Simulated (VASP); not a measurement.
# SiGeH in VASP: single point with PBE+D3(BJ)

Aim: the single point of SiGeH with PBE+D3(BJ).

Program: VASP 6.6.1. These are calculated values, not measurements. Logs are shortened: lines on timing, memory, paths and dates and some standing lists are left out, and cuts for length are marked.

## Step 1: The cell of the first run

The cell holds a slab with vacuum, 3 atoms: a = 3.921 Å, b = 3.921 Å, c = 16.088 Å, α = 90.00°, β = 90.00°, γ = 120.00°.

## Step 2: Single point, PBE+D3(BJ), collinear spin, ferromagnetic start

Input file INCAR:

```
PREC     = Accurate       # precision mode
ENCUT    = 410            # plane-wave cutoff, eV
EDIFF    = 1E-6           # SCF threshold, eV
ISMEAR   = 0              # smearing method
SIGMA    = 0.1            # smearing width, eV
LREAL    = F              # projectors in reciprocal space
LASPH    = T              # aspherical terms in the spheres
NELM     = 200            # most SCF steps
ALGO     = Normal         # electronic algorithm
ISIF     = 2              # what is computed and relaxed
LWAVE    = F              # write WAVECAR
LCHARG   = F              # write CHGCAR
ISPIN    = 2              # spin polarisation
MAGMOM   = 0 0 1          # initial moments
LORBIT   = 11             # projections on sites
LDIPOL   = T            
IDIPOL   = 3            
DIPOL    = 0.5 0.5 0.297
GGA      = PE             # functional
IVDW     = 12             # dispersion correction
NBANDS   = 20             # bands
GGA_COMPAT= F            
NELMDL   = -8
```

Input file KPOINTS:

```
regular mesh
0
Gamma
  9 9 1
```

Input file POSCAR:

```
SiGeH
1.0
    3.9206508983      0.0000000000      0.0000000000
   -1.9603254491      3.3953832773      0.0000000000
    0.0000000000      0.0000000000     16.0880098198
Si Ge H
1 1 1
Direct
    0.3333333333      0.6666666667      0.2851819381
    0.6666666667      0.3333333333      0.2486323694
    0.6666666667      0.8333333334      0.3560806832
```

Potentials or basis: VASP PAW PBE potentials, release 64 (Si, Ge_d, H).

On the command line:

```console
$ cat potpaw_PBE.64/Si/POTCAR potpaw_PBE.64/Ge_d/POTCAR potpaw_PBE.64/H/POTCAR > POTCAR
$ mpirun -np 1 vasp_std > vasp.out
```

OUTCAR:

```text
PREC = Accurate
   ENCUT = 410
   EDIFF = 1E-6
   ISMEAR = 0
   LREAL = F
   LASPH = T
   NELM = 200
   ISIF = 2
   ISPIN = 2
   LORBIT = 11
   GGA = PE
   IVDW = 12
   NELMDL = -8
 IVDW          = 12

 ion  position               nearest neighbor table
   1  0.333  0.667  0.285-   3 1.61   2 2.34   2 2.34   2 2.34
   2  0.667  0.333  0.249-   1 2.34   1 2.34   1 2.34
   3  0.667  0.833  0.356-   1 1.61

  LATTYP: Found a hexagonal cell.
 ALAT       =     3.9206508983
 C/A-ratio  =     4.1034027862

  Lattice vectors:

 A1 = (   3.9206508983,   0.0000000000,   0.0000000000)
 A2 = (  -1.9603254491,   3.3953832773,   0.0000000000)
 A3 = (   0.0000000000,   0.0000000000,  16.0880098198)

Analysis of symmetry for initial positions (statically):
=====================================================================
 Subroutine PRICEL returns:
 Original cell was already a primitive cell.

 Routine SETGRP: Setting up the symmetry group for a
 hexagonal supercell.

 Subroutine GETGRP returns: Found  2 space group operations
 (whereof  2 operations were pure point group operations)
 out of a pool of 24 trial point group operations.

The static configuration has the point symmetry C_1h.

Analysis of symmetry for dynamics (positions and initial velocities):
=====================================================================
 Subroutine PRICEL returns:
 Original cell was already a primitive cell.

 Routine SETGRP: Setting up the symmetry group for a
 hexagonal supercell.

 Subroutine GETGRP returns: Found  2 space group operations
 (whereof  2 operations were pure point group operations)
 out of a pool of 24 trial point group operations.

The dynamic configuration has the point symmetry C_1h.

Analysis of structural, dynamic, and magnetic symmetry:
=====================================================================
 Subroutine PRICEL returns:
 Original cell was already a primitive cell.

 Routine SETGRP: Setting up the symmetry group for a
 hexagonal supercell.

 Subroutine GETGRP returns: Found  2 space group operations
 (whereof  2 operations were pure point group operations)
 out of a pool of 24 trial point group operations.

The overall configuration has the point symmetry C_1h.

 Subroutine INISYM returns: Found  2 space group operations
 (whereof  2 operations are pure point group operations),
 and found     1 'primitive' translations

----------------------------------------------------------------------------------------

                                     Primitive cell

  volume of cell :     214.1654

  direct lattice vectors                    reciprocal lattice vectors
     3.920650898  0.000000000  0.000000000     0.255059689  0.147258780  0.000000000
    -1.960325449  3.395383277  0.000000000     0.000000000  0.294517561  0.000000000
     0.000000000  0.000000000 16.088009820     0.000000000  0.000000000  0.062158092

  length of vectors
     3.920650898  3.920650898 16.088009820     0.294517561  0.294517561  0.062158092

  position of ions in fractional coordinates (direct lattice)
     0.333333333  0.666666667  0.285181938
     0.666666667  0.333333333  0.248632369
     0.666666667  0.833333333  0.356080683

  ion indices of the primitive-cell ions
   primitive index   ion index
                 1           1
                 2           2
                 3           3

----------------------------------------------------------------------------------------

 KPOINTS: regular mesh

Automatic generation of k-mesh.
 Grid dimensions read from file:
 generate k-points for:    9    9    1

 Generating k-lattice:

  Cartesian coordinates                     Fractional coordinates (reciprocal lattice)
     0.028339965  0.016362087  0.000000000     0.111111111  0.000000000  0.000000000
     0.000000000  0.032724173  0.000000000     0.000000000  0.111111111  0.000000000
     0.000000000  0.000000000  0.062158092     0.000000000  0.000000000  1.000000000

  Length of vectors
     0.032724173  0.032724173  0.062158092

  Shift w.r.t. Gamma in fractional coordinates (k-lattice)
     0.000000000  0.000000000  0.000000000

 Subroutine IBZKPT returns following result:
 ===========================================

 Found     25 irreducible k-points:

 Following reciprocal coordinates:
            Coordinates               Weight
  0.000000  0.000000  0.000000      1.000000
  0.111111 -0.000000  0.000000      2.000000
  0.000000  0.111111  0.000000      4.000000
  0.222222 -0.000000  0.000000      2.000000
  0.000000  0.222222  0.000000      4.000000
  0.333333  0.000000  0.000000      2.000000
[... 16 lines left out ...]
 -0.222222 -0.444444  0.000000      4.000000
  0.444444  0.333333  0.000000      4.000000
   k-points           NKPTS =     25   k-points in BZ     NKDIM =     25   number of bands    NBANDS=     20
   number of dos      NEDOS =    301   number of ions     NIONS =      3
   total plane-waves  NPLWV =  84672
   dimension x,y,z NGX =    28 NGY =   28 NGZ =  108
   dimension x,y,z NGXF=    56 NGYF=   56 NGZF=  216
   ions per type =               1   1   1
   NGX,Y,Z   is equivalent  to a cutoff of  11.87, 11.87, 11.16 a.u.
   NGXF,Y,Z  is equivalent  to a cutoff of  23.75, 23.75, 22.32 a.u.
 SYSTEM =  unknown system
   PREC   = accura    normal or accurate (medium, high low for compatibility)
   ISTART =      0    job   : 0-new  1-cont  2-samecut
   ICHARG =      2    charge: 1-file 2-atom 10-const
   ISPIN  =      2    spin polarized calculation?
   LNONCOLLINEAR =      F non collinear calculations
   LSORBIT =      F    spin-orbit coupling
   LASPH  =      T    aspherical Exc in radial PAW
   ENCUT  =  410.0 eV  30.13 Ry    5.49 a.u.   6.47  6.47 26.56*2*pi/ulx,y,z
   NELM   =    200;   NELMIN=  2; NELMDL= -8     # of ELM steps
   EDIFF  = 0.1E-05   stopping-criterion for ELM
   LREAL  =      F    real-space projection
   EDIFFG = 0.1E-04   stopping-criterion for IOM
   NSW    =      0    number of steps for IOM
   IBRION =     -1    ionic relax: 0-MD 1-quasi-New 2-CG
   NFREE  =      0    steps in history (QN), initial steepest desc. (CG)
   ISIF   =      2    stress and relaxation
   ISYM   =      2    0-nonsym 1-usesym 2-fastsym
   POTIM  = 0.5000    time-step for ionic-motion
   TEBEG  =    0.0;   TEEND  =   0.0 temperature during run
   PSTRESS=    0.0 pullay stress
   NELECT =      19.0000    total number of electrons
   NUPDOWN=      -1.0000    fix difference up-down
   EMIN   =  10.00;   EMAX   =-10.00  energy-range for DOS
   EFERMI =   0.00;   METHOD = LEGACY
   ISMEAR =     0;   SIGMA  =   0.10  broadening in eV -4-tet -1-fermi 0-gaus
   EFERMI_NEDOS =   21; number of points for ismear=-14 and -15
   IALGO  =     38    algorithm
   IMIX   =      4    mixing-type and parameters
     AMIX     =   0.40;   BMIX     =  1.00
     AMIX_MAG =   1.60;   BMIX_MAG =  1.00
  volume/ion in A,a.u.               =      71.39       481.75
  Fermi-wavevector in a.u.,A,eV,Ry     =   0.730146  1.379776  7.253441  0.533113
  Thomas-Fermi vector in A             =   1.822043
   LORBIT       =     11    0 simple, 1 ext, 2 COOP (PROOUT), +10 PAW based schemes
   GGA     = PE    functional components
   LHFCALC =     F    Hartree Fock is set to
   AEXX    =    0.0000 exact exchange contribution
   IVDW    =    12    specifies the selected vdW correction
   LEPSILON=     F    determine dielectric tensor
   LRPA    =     F    only Hartree local field effects (RPA)
 spin polarized calculation
 Gauss-broadening in eV      SIGMA  =   0.10
  energy-cutoff  :      410.00
  volume of cell :      214.17
 maximum number of plane-waves:      4085
 NGX is ok and might be reduce to    28
   NGX = 13   NGY = 13   NGZ = 53

 dipolmoment           0.000000      0.000000     -0.001093 electrons x Angstroem

 number of electron      18.9999993 magnetization       0.0001836

 dipolmoment           0.000000      0.000000      0.008510 electrons x Angstroem

 Free energy of the ion-electron system (eV)
  ---------------------------------------------------
  ext. energy  EPLUGINS =         0.00000000
  ---------------------------------------------------
  free energy    TOTEN  =       -11.33900717 eV

  energy without entropy =      -11.33092740  energy(sigma->0) =      -11.33496728

 E-fermi :  -2.2004     XC(G=0):  -2.9039

 val. band max:       -2.2472025994   @ k =  -0.1111   0.3333   0.0000
 cond. band min:      -2.1604334394   @ k =   0.3333   0.2222   0.0000
 fundamental gap:      0.0867691600
 Fermi energy:        -2.2004480036

 spin component 1

 k-point     1 :       0.0000    0.0000    0.0000
  band No.  band energies     occupation
      1     -26.8469      1.00000
      2     -26.8315      1.00000
      3     -26.8088      1.00000
      4     -26.7857      1.00000
      5     -26.7846      1.00000
      6     -14.1287      1.00000
[... 12 lines left out ...]
     19       5.2811      0.00000
[... 513 lines left out ...]
      4     -26.7838      1.00000
      5     -26.7787      1.00000
      6     -11.7429      1.00000
[... 12 lines left out ...]
     19       6.1890      0.00000
     20       6.6242      0.00000

 [... further k-points ...]

 spin component 2

 k-point     1 :       0.0000    0.0000    0.0000
  band No.  band energies     occupation
      1     -26.8469      1.00000
      2     -26.8315      1.00000
      3     -26.8088      1.00000
      4     -26.7857      1.00000
      5     -26.7846      1.00000
      6     -14.1286      1.00000
[... 12 lines left out ...]
     19       5.2800      0.00000
[... 513 lines left out ...]
      4     -26.7838      1.00000
      5     -26.7787      1.00000
      6     -11.7428      1.00000
[... 12 lines left out ...]
     19       6.1896      0.00000
     20       6.6227      0.00000

 [... further k-points ...]

------------------------ aborting loop because EDIFF is reached ----------------------------------------

 vacuum level on the upper side and lower side of the slab       (xc-potential included)         0.058        -0.053

 Edisp (eV)   -0.35189

 E8    (eV) :    -0.1536

  FORCE on cell =-STRESS in cart. coord.  units (eV):
  Direction    XX          YY          ZZ          XY          YZ          ZX
  --------------------------------------------------------------------------------------
  -------------------------------------------------------------------------------------
  Total       0.20342     1.48250     0.37190    -1.10772    -0.42920    -0.74340
  in kB       1.52176    11.09061     2.78218    -8.28687    -3.21088    -5.56141
  external pressure =        5.13 kB  Pullay stress =        0.00 kB

 VOLUME and BASIS-vectors are now :
 -----------------------------------------------------------------------------
  energy-cutoff  :      410.00
  volume of cell :      214.17
      direct lattice vectors                 reciprocal lattice vectors
     3.920650898  0.000000000  0.000000000     0.255059689  0.147258780  0.000000000
    -1.960325449  3.395383277  0.000000000     0.000000000  0.294517561  0.000000000
     0.000000000  0.000000000 16.088009820     0.000000000  0.000000000  0.062158092

 POSITION                                       TOTAL-FORCE (eV/Angst)
 -----------------------------------------------------------------------------------
     -0.00000      2.26359      4.58801         1.037332      0.598904      0.844523
      1.96033      1.13179      4.00000        -0.255182     -0.147329     -0.834542
      0.98016      2.82949      5.72863        -0.782150     -0.451574     -0.009981
 -----------------------------------------------------------------------------------
    total drift:                               -0.000026     -0.000013      0.002609

  FREE ENERGIE OF THE ION-ELECTRON SYSTEM (eV)
  ---------------------------------------------------
  free  energy   TOTEN  =       -11.6908961992 eV

  energy  without entropy=      -11.6828164321  energy(sigma->0) =      -11.68685632

 vacuum level on the upper side and lower side of the slab         2.099         1.983

 total charge

# of ion       s       p       d       tot
------------------------------------------
    1        0.755   0.912   0.000   1.667
    2        1.178   1.227  10.017  12.422
    3        0.505   0.012   0.000   0.517
--------------------------------------------------
tot          2.438   2.151  10.017  14.606

 magnetization (x)

# of ion       s       p       d       tot
------------------------------------------
    1        0.000   0.000   0.000   0.000
    2        0.000   0.000   0.000   0.000
    3        0.000   0.000   0.000   0.000
--------------------------------------------------
tot          0.000   0.000   0.000   0.000
```

It took 5.2 min on 1 thread of Intel Xeon 6975P-C, shared host; peak memory 0.41 GiB.

What came out:

| Item | Value |
| --- | --- |
| Free energy | -11.6909 eV |
| Largest force | 1.466 eV/Å |
| Net moment | 0.00 μB per cell |
| Valence electrons inside the program's atomic spheres | Si 1.67; Ge 12.42; H 0.52 |
| Dispersion energy per atom | -0.117 eV |

Forces in eV/Å, atoms in the order of the input:
```
Si   1.037  0.599  0.845
Ge  -0.255 -0.147 -0.835
H   -0.782 -0.452 -0.010
```

Levels at points of the mesh, in eV from the Fermi level:
Spin up:
| k point | band 7 | band 8 | band 9 | band 10 | band 11 | band 12 |
| --- | --- | --- | --- | --- | --- | --- |
| (0.00, 0.00, 0.00) | -5.49 | -1.50 | -1.17 | 0.24 | 0.99 | 2.46 |
Spin down:
```csv
k point,band 5,band 6,band 7,band 8,band 9,band 10,band 11,band 12,band 13,band 14
"(0.00, 0.00, 0.00)",-24.58,-11.93,-5.49,-1.50,-1.17,0.24,0.99,2.46,3.13,3.93
```
